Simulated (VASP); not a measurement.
A run of VASP 6.6.1:

Contents of INCAR:

```
PREC     = Accurate       # precision mode
ENCUT    = 520            # plane-wave cutoff, eV
EDIFF    = 1E-6           # SCF threshold, eV
ISMEAR   = -1             # smearing method
SIGMA    = 0.01           # smearing width, eV
LREAL    = F              # projectors in reciprocal space
LASPH    = T              # aspherical terms in the spheres
NELM     = 200            # most SCF steps
ALGO     = Normal         # electronic algorithm
ISIF     = 2              # what is computed and relaxed
LWAVE    = F              # write WAVECAR
LCHARG   = F              # write CHGCAR
ISPIN    = 2              # spin polarisation
MAGMOM   = 0 0 0 0 0 0 0 -0.01 0.23 0.11 0.08 0.01 0.01 0.01 0.01 0.01 0 0.01 0.01 0 0.08 0.36 0 0 # initial moments
LORBIT   = 11             # projections on sites
NUPDOWN  = 1.0            # fixed moment
LMAXMIX  = 4              # l up to which the mixer works
GGA      = PE             # functional
NBANDS   = 106            # bands
GGA_COMPAT= F
```

KPOINTS

```
regular mesh
0
Gamma
  1 1 1
```

POSCAR

```
Hf7BO16
1.0
    0.0000000000      5.0697034780      5.1017273329
    5.2943205230      0.0000000000      5.1017273329
    5.2943205230      5.0697034780      0.0000000000
Hf B O
7 1 16
Direct
    0.2477803684      0.0092088109      0.0261715593
    0.2838545478      0.4858820188      0.9845990746
    0.7806106460      0.9457632422      0.4969764699
    0.2277129363      0.0250168701      0.5050270966
    0.7247947700      0.5354020971      0.0027587110
    0.2279841838      0.4984258241      0.4749956742
    0.7575431447      1.0389049598      0.9498658701
    0.6512972830      0.3818504689      0.4838273087
    0.0436796219      0.3454500609      0.0436253171
    0.5304818311      0.8685008329      0.5292972479
    0.4286776162      0.4537719858      0.6490523379
    0.9076584829      0.9727166477      0.1626481949
    0.1736528842      0.3632461255      0.3291049161
    0.6162113060      0.8869684872      0.8635521628
    0.3494577213      0.6594343943      0.1117662663
    0.8234570205      0.1852460402      0.5907184490
    0.1403985867      0.8651706496      0.3963437764
    0.6296653267      0.3635846540      0.9324009707
    0.4188140227      0.0859117683      0.1292275692
    0.9129644152      0.5987385517      0.6718022487
    0.1927480497      0.1692795840      0.7235392844
    0.7207357182      0.5736573149      0.2921132330
    0.0757885062      0.8005200404      0.8387961309
    0.5928460512      0.2925582670      0.3779902518
```

Potentials or basis: VASP PAW PBE potentials, release 64 (Hf_pv, B, O).

The run is started by

```sh
$ cat potpaw_PBE.64/Hf_pv/POTCAR potpaw_PBE.64/B/POTCAR potpaw_PBE.64/O/POTCAR > POTCAR
$ mpirun -np 1 vasp_gam > vasp.out
```

Hardware: 1 thread of Intel Xeon 8481C, on a shared host.

Task: How long does it take, and how much memory?

Result: Run time: 2.7 min on 1 thread of Intel Xeon 8481C (shared host), peak memory 0.53 GiB. Counts: scf iterations 19, k points 1.
